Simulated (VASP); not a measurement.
# TlCl (Pm-3m) in VASP: notebook

Runs on TlCl. Level: PBE. Tasks: single point.

All numbers are computed with VASP 6.6.1; they aren't measurements. Logs are shortened: lines on timing, memory, paths and dates and some standing lists are left out, and cuts for length are marked.

## Step 1: The cell of the first run

It takes space group Pm-3m (No. 221, cubic). Conventional cell: a = 4.050 Å, b = 4.050 Å, c = 4.050 Å, α = 90.00°, β = 90.00°, γ = 90.00°. Tl (site symmetry m-3m) has 8 Cl at 3.51 Å and 6 Tl at 4.05 Å within 4.6 Å. Within 4.6 Å of Cl (site symmetry m-3m) lie 8 Tl at 3.51 Å and 6 Cl at 4.05 Å.

## Step 2: Single point, PBE (I replaced by Cl, lengths x 0.922, strained)

The input, INCAR:

```
PREC = Accurate
ENCUT = 500
EDIFF = 1E-6
ISMEAR = 0
SIGMA = 0.1
LREAL = False
LASPH = True
NELM = 120
ALGO = Normal
ISIF = 2
LWAVE = False
LCHARG = False
GGA = PE
NBANDS = 17
GGA_COMPAT = False
```

The input, KPOINTS:

```
Automatic mesh
0
Gamma
  4 4 4
```

The input, POSCAR:

```
TlCl
1.0
    4.0503748171      0.0000000000      0.0000000000
    0.0000000000      4.0503748171      0.0000000000
    0.0000000000      0.0000000000      4.0503748171
Tl Cl
1 1
Direct
    0.0000000000      0.0000000000      0.0000000000
    0.5000000000      0.5000000000      0.5000000000
```

Potentials or basis: VASP PAW PBE potentials, release 64 (Tl_d, Cl).

Started as:

```
$ cat potpaw_PBE.64/Tl_d/POTCAR potpaw_PBE.64/Cl/POTCAR > POTCAR
$ mpirun -np 1 vasp_std > vasp.out
```

OUTCAR:

```text
PREC = Accurate
   ENCUT = 500
   EDIFF = 1E-6
   ISMEAR = 0
   LREAL = False
   LASPH = True
   NELM = 120
   ISIF = 2
   GGA = PE

 ion  position               nearest neighbor table
   1  0.000  0.000  0.000-
   2  0.500  0.500  0.500-

  LATTYP: Found a simple cubic cell.
 ALAT       =     4.0503748171

  Lattice vectors:

 A1 = (   4.0503748171,   0.0000000000,   0.0000000000)
 A2 = (   0.0000000000,   4.0503748171,   0.0000000000)
 A3 = (   0.0000000000,   0.0000000000,   4.0503748171)

Analysis of symmetry for initial positions (statically):
=====================================================================
 Subroutine PRICEL returns:
 Original cell was already a primitive cell.

 Routine SETGRP: Setting up the symmetry group for a
 simple cubic supercell.

 Subroutine GETGRP returns: Found 48 space group operations
 (whereof 48 operations were pure point group operations)
 out of a pool of 48 trial point group operations.

The static configuration has the point symmetry O_h .

Analysis of symmetry for dynamics (positions and initial velocities):
=====================================================================
 Subroutine PRICEL returns:
 Original cell was already a primitive cell.

 Routine SETGRP: Setting up the symmetry group for a
 simple cubic supercell.

 Subroutine GETGRP returns: Found 48 space group operations
 (whereof 48 operations were pure point group operations)
 out of a pool of 48 trial point group operations.

The dynamic configuration has the point symmetry O_h .

 Subroutine INISYM returns: Found 48 space group operations
 (whereof 48 operations are pure point group operations),
 and found     1 'primitive' translations

----------------------------------------------------------------------------------------

                                     Primitive cell

  volume of cell :      66.4486

  direct lattice vectors                    reciprocal lattice vectors
     4.050374817  0.000000000  0.000000000     0.246890731  0.000000000  0.000000000
     0.000000000  4.050374817  0.000000000     0.000000000  0.246890731  0.000000000
     0.000000000  0.000000000  4.050374817     0.000000000  0.000000000  0.246890731

  length of vectors
     4.050374817  4.050374817  4.050374817     0.246890731  0.246890731  0.246890731

[... 61 lines left out ...]
   LSORBIT =      F    spin-orbit coupling
   LASPH  =      T    aspherical Exc in radial PAW
   ENCUT  =  500.0 eV  36.75 Ry    6.06 a.u.   7.38  7.38  7.38*2*pi/ulx,y,z
   NELM   =    120;   NELMIN=  2; NELMDL= -5     # of ELM steps
   EDIFF  = 0.1E-05   stopping-criterion for ELM
   LREAL  =      F    real-space projection
   EDIFFG = 0.1E-04   stopping-criterion for IOM
   NSW    =      0    number of steps for IOM
   IBRION =     -1    ionic relax: 0-MD 1-quasi-New 2-CG
   NFREE  =      0    steps in history (QN), initial steepest desc. (CG)
   ISIF   =      2    stress and relaxation
   ISYM   =      2    0-nonsym 1-usesym 2-fastsym
   POTIM  = 0.5000    time-step for ionic-motion
   TEBEG  =    0.0;   TEEND  =   0.0 temperature during run
   PSTRESS=    0.0 pullay stress
   NELECT =      20.0000    total number of electrons
   NUPDOWN=      -1.0000    fix difference up-down
   EMIN   =  10.00;   EMAX   =-10.00  energy-range for DOS
   EFERMI =   0.00;   METHOD = LEGACY
   ISMEAR =     0;   SIGMA  =   0.10  broadening in eV -4-tet -1-fermi 0-gaus
   EFERMI_NEDOS =   21; number of points for ismear=-14 and -15
   IALGO  =     38    algorithm
   IMIX   =      4    mixing-type and parameters
     AMIX     =   0.40;   BMIX     =  1.00
     AMIX_MAG =   1.60;   BMIX_MAG =  1.00
  volume/ion in A,a.u.               =      33.22       224.21
  Fermi-wavevector in a.u.,A,eV,Ry     =   1.097125  2.073266 16.377118  1.203684
  Thomas-Fermi vector in A             =   2.233480
   LORBIT       =      0    0 simple, 1 ext, 2 COOP (PROOUT), +10 PAW based schemes
   GGA     = PE    functional components
   LHFCALC =     F    Hartree Fock is set to
   AEXX    =    0.0000 exact exchange contribution
   IVDW    =     0    specifies the selected vdW correction
   LEPSILON=     F    determine dielectric tensor
   LRPA    =     F    only Hartree local field effects (RPA)
 non-spin polarized calculation
 Gauss-broadening in eV      SIGMA  =   0.10
  energy-cutoff  :      500.00
  volume of cell :       66.45
 maximum number of plane-waves:      1743
 NGX is ok and might be reduce to    30
   NGX = 15   NGY = 15   NGZ = 15

 number of electron      20.0000005 magnetization

 Free energy of the ion-electron system (eV)
  ---------------------------------------------------
  ext. energy  EPLUGINS =         0.00000000
  ---------------------------------------------------
  free energy    TOTEN  =        -5.96541063 eV

  energy without entropy =       -5.96541063  energy(sigma->0) =       -5.96541063

 E-fermi :   1.5691     XC(G=0):  -8.3558

 val. band max:        1.0689465040   @ k =   0.5000   0.0000   0.0000
 cond. band min:       3.4885942682   @ k =   0.5000   0.0000   0.0000
 fundamental gap:      2.4196477642
 Fermi energy:         1.5690981213

 k-point     1 :       0.0000    0.0000    0.0000
  band No.  band energies     occupation
      1     -11.8236      2.00000
      2      -8.6588      2.00000
      3      -8.6588      2.00000
      4      -8.5061      2.00000
      5      -8.5061      2.00000
      6      -8.5061      2.00000
[... 177 lines left out ...]
      4      -8.6009      2.00000
      5      -8.4707      2.00000
      6      -8.4707      2.00000
[... 9 lines left out ...]
     16      13.0592      0.00000
     17      16.8475      0.00000

------------------------ aborting loop because EDIFF is reached ----------------------------------------

  FORCE on cell =-STRESS in cart. coord.  units (eV):
  Direction    XX          YY          ZZ          XY          YZ          ZX
  --------------------------------------------------------------------------------------
  -------------------------------------------------------------------------------------
  Total       -0.7905255     -0.7905255     -0.7905255      0.0000000      0.0000000      0.0000000
  in kB      -19.0607856    -19.0607856    -19.0607856      0.0000000      0.0000000      0.0000000
  external PRESSURE =     -19.0607856 kB  Pullay stress =       0.0000000 kB

 VOLUME and BASIS-vectors are now :
 -----------------------------------------------------------------------------
  energy-cutoff  :      500.00
  volume of cell :       66.45
      direct lattice vectors                 reciprocal lattice vectors
     4.050374817  0.000000000  0.000000000     0.246890731  0.000000000  0.000000000
     0.000000000  4.050374817  0.000000000     0.000000000  0.246890731  0.000000000
     0.000000000  0.000000000  4.050374817     0.000000000  0.000000000  0.246890731

 POSITION                                       TOTAL-FORCE (eV/Angst)
 -----------------------------------------------------------------------------------
      0.00000      0.00000      0.00000         0.000000      0.000000      0.000000
      2.02519      2.02519      2.02519         0.000000      0.000000      0.000000
 -----------------------------------------------------------------------------------
    total drift:                                0.000000      0.000000     -0.000000

  FREE ENERGIE OF THE ION-ELECTRON SYSTEM (eV)
  ---------------------------------------------------
  free  energy   TOTEN  =        -5.9654106334 eV

  energy  without entropy=       -5.9654106334  energy(sigma->0) =       -5.96541063
```

OSZICAR:

```text
N       E                     dE             d eps       ncg     rms          rms(c)
DAV:   1     0.959864469790E+02    0.95986E+02   -0.95100E+03   364   0.986E+02
DAV:   2    -0.225936319125E+01   -0.98246E+02   -0.95139E+02   439   0.218E+02
DAV:   3    -0.649849018182E+01   -0.42391E+01   -0.42275E+01   375   0.388E+01
DAV:   4    -0.653260071790E+01   -0.34111E-01   -0.34108E-01   426   0.414E+00
DAV:   5    -0.653301036014E+01   -0.40964E-03   -0.40963E-03   402   0.444E-01    0.277E+00
DAV:   6    -0.601476056667E+01    0.51825E+00   -0.87145E-01   364   0.445E+00    0.180E+00
DAV:   7    -0.596857952646E+01    0.46181E-01   -0.17655E-01   360   0.174E+00    0.120E+00
DAV:   8    -0.596587777197E+01    0.27018E-02   -0.33401E-02   368   0.109E+00    0.320E-01
DAV:   9    -0.596502428418E+01    0.85349E-03   -0.36206E-03   382   0.255E-01    0.169E-01
DAV:  10    -0.596542801177E+01   -0.40373E-03   -0.10239E-03   353   0.155E-01    0.808E-02
DAV:  11    -0.596540910258E+01    0.18909E-04   -0.64680E-05   393   0.371E-02    0.155E-02
DAV:  12    -0.596541168189E+01   -0.25793E-05   -0.84244E-06   396   0.142E-02    0.141E-02
DAV:  13    -0.596541059038E+01    0.10915E-05   -0.83594E-06   383   0.111E-02    0.129E-03
DAV:  14    -0.596541063340E+01   -0.43021E-07   -0.27057E-07   189   0.275E-03
   1 F= -.59654106E+01 E0= -.59654106E+01  d E =-.361758E-13
```

Run time: 15 s. Hardware: 1 thread of Intel Xeon 8259CL, shared host; peak memory 0.14 GiB.

What came out:

* Free energy: -5.9654 eV
* Pressure: -1.9 GPa
* Band gap on the k mesh: 2.42 eV

Levels at points of the mesh, in eV from the valence-band top:
```
           k point  band 8  band 9  band 10  band 11  band 12  band 13
(0.00, 0.00, 0.00)   -0.85   -0.85    -0.85     7.19     7.19     7.19
(0.50, 0.00, 0.00)   -0.55   -0.55     0.00     2.42     6.43     6.43
(0.50, 0.50, 0.00)   -1.97   -1.97    -0.50     4.71     4.71     7.75
(0.50, 0.50, 0.50)   -1.27   -1.27    -1.27     3.04     3.04     3.04
```

Caveat: the cell differs from its parent crystal (I replaced by Cl, lengths x 0.922, strained); spin-orbit coupling is left out, which moves the levels of the heavy elements.

## Step 3: Single point, PBE (I replaced by Cl, lengths x 0.922, strained)

The input, INCAR:

```
  ALGO = Normal
  EDIFF = 1E-6
  ENCUT = 500
  GGA = PE
  GGA_COMPAT = F
  ISIF = 2
  ISMEAR = 0
  LASPH = T
  LCHARG = F
  LREAL = F
  LWAVE = F
  NBANDS = 17
  NELM = 120
  PREC = Accurate
  SIGMA = 0.02
```

The input, KPOINTS:

```
k-points
0
Gamma
  8 8 8
```

POSCAR is that of step 2.

Potentials or basis: VASP PAW PBE potentials, release 64 (Tl_d, Cl).

Started as:

```
$ cat potpaw_PBE.64/Tl_d/POTCAR potpaw_PBE.64/Cl/POTCAR > POTCAR
$ mpirun -np 1 vasp_std > vasp.out
```

Run time: 36 s. Hardware: 1 thread of Intel Xeon 8259CL, shared host; peak memory 0.16 GiB.

The run converged. Its results:

| Item | Value |
| --- | --- |
| Free energy | -5.9687 eV |
| Pressure | -1.9 GPa |
| Band gap on the k mesh | 2.42 eV |

Levels at points of the mesh, in eV from the valence-band top:
```
           k point  band 7  band 8  band 9  band 10  band 11  band 12  band 13  band 14
(0.00, 0.00, 0.00)   -4.23   -0.85   -0.85    -0.85     7.19     7.19     7.19     8.16
(0.50, 0.00, 0.00)   -4.61   -0.55   -0.55     0.00     2.42     6.44     6.44     9.30
(0.50, 0.50, 0.00)   -3.22   -1.97   -1.97    -0.50     4.71     4.71     7.75     8.43
(0.50, 0.50, 0.50)   -2.39   -1.27   -1.27    -1.27     3.04     3.04     3.04    11.99
```

Caveat: the cell differs from its parent crystal (I replaced by Cl, lengths x 0.922, strained); spin-orbit coupling is left out, which moves the levels of the heavy elements. A k mesh can miss the band edges.
